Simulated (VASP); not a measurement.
# NbAl2N3: single point with PBE

NbAl2N3:

```xyz
6
Lattice="3.6492 0.0000 0.0000 -1.8246 3.1603 0.0000 0.0000 0.0000 8.0925" Properties=species:S:1:pos:R:3 pbc="T T T"
Al    0.0000    0.0000    5.3457
Al    0.0000    0.0000    2.7468
Nb    0.0000    0.0000    0.0000
N     1.8246    0.0000    4.0463
N    -0.9123    1.5801    4.0463
N     0.9123    1.5801    4.0463
```

The cell was generated, and may not be a known phase.

- Program: VASP 6.6.1
- Task: single point
- Functional: PBE
- Potentials or basis: VASP PAW PBE potentials, release 64 (Al, Nb_sv, N)
- Cutoff: 600 eV
- k mesh: 4 × 4 × 2
- Occupations: gaussian, width 0.15 eV
- Spin: no spin polarisation

| Property | Result |
| --- | --- |
| Pressure | -0.3 GPa |
| Largest force | 0.061 eV/Å |
| Band gap on the k mesh | zero (bands 17 and 18 overlap by 0.45 eV) |

Forces in eV/Å, atoms in the order of the input:
```
Al   0.000  0.000 -0.061
Al   0.000  0.000  0.061
Nb   0.000  0.000  0.000
N    0.000  0.000  0.000
N    0.000  0.000  0.000
N    0.000  0.000  0.000
```

Stress tensor (GPa, compression positive):
```
-0.46  0.00  0.00
 0.00 -0.46  0.00
 0.00  0.00 -0.05
```

Levels at points of the mesh, in eV from the Fermi level:
| k point | band 14 | band 15 | band 16 | band 17 | band 18 | band 19 |
| --- | --- | --- | --- | --- | --- | --- |
| (0.00, 0.00, 0.00) | -1.45 | -0.30 | -0.30 | 0.42 | 0.42 | 0.73 |
| (0.50, 0.00, 0.00) | -0.96 | -0.94 | -0.80 | -0.15 | -0.01 | 0.31 |
| (0.00, 0.00, 0.50) | -1.55 | -0.31 | -0.31 | 0.44 | 0.44 | 1.07 |
| (0.50, 0.00, 0.50) | -1.01 | -0.96 | -0.94 | -0.83 | 0.00 | 0.45 |

Wall time 32 s on 1 thread of Intel Xeon 8481C, on a shared host, peak memory 0.24 GiB.

Caveat: the k points lie up to 0.50 Å⁻¹ apart.
